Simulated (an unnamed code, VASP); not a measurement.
# PbO in VASP and in the unnamed code

```
Pb O
1.0
     0.00000    2.79878    2.79878
     2.79878    0.00000    2.79878
     2.79878    2.79878    0.00000
Pb O
1 1
Cartesian
  0.0000 0.0000 0.0000
  1.3994 1.3994 1.3994
```

Alike in both runs: task single point; functional HSE06; k mesh 4 × 4 × 4; occupations gaussian, width 0.001 eV; no spin polarisation.

|  | VASP | unnamed code |
| --- | --- | --- |
| version | VASP 6.6.1 | unnamed code |
| potentials or method | VASP PAW PBE potentials, release 64 (Pb_d, O) | plane waves |
| plane-wave cutoff (eV) | 520 | 420 |
| valence electrons in the cell | 20 | 20 |

```csv
,VASP,unnamed code,unnamed code less VASP
gap on the k mesh at the Fermi level (eV),1.04,1.05,+0.005
pressure (GPa),0.5,0.4,-0.07
```

The unnamed code's warnings: stress exchange threshold loose, stress scf threshold loose.

The k mesh is coarse, so the values compare programs but aren't converged. Spin-orbit coupling is off throughout.

Cost of the runs:

|  | VASP | unnamed code |
| --- | --- | --- |
| wall time | not given | 9.7 s |
| run on | 1 core | 4 threads |
| processor | Intel Xeon Platinum 8488C (Sapphire Rapids) | Arm Neoverse N1 |
| launch command | `mpirun -np 1 vasp_std > vasp.out` | `dft run input.yaml --threads 4 --pin off --max-ram 3686MiB --backend cpu --events-out ev --progress --plain --runs-dir out` |

Each time is that of a single run on a shared host, so it is rough. A run may also have computed things that aren't shown. The unnamed code was a development build.
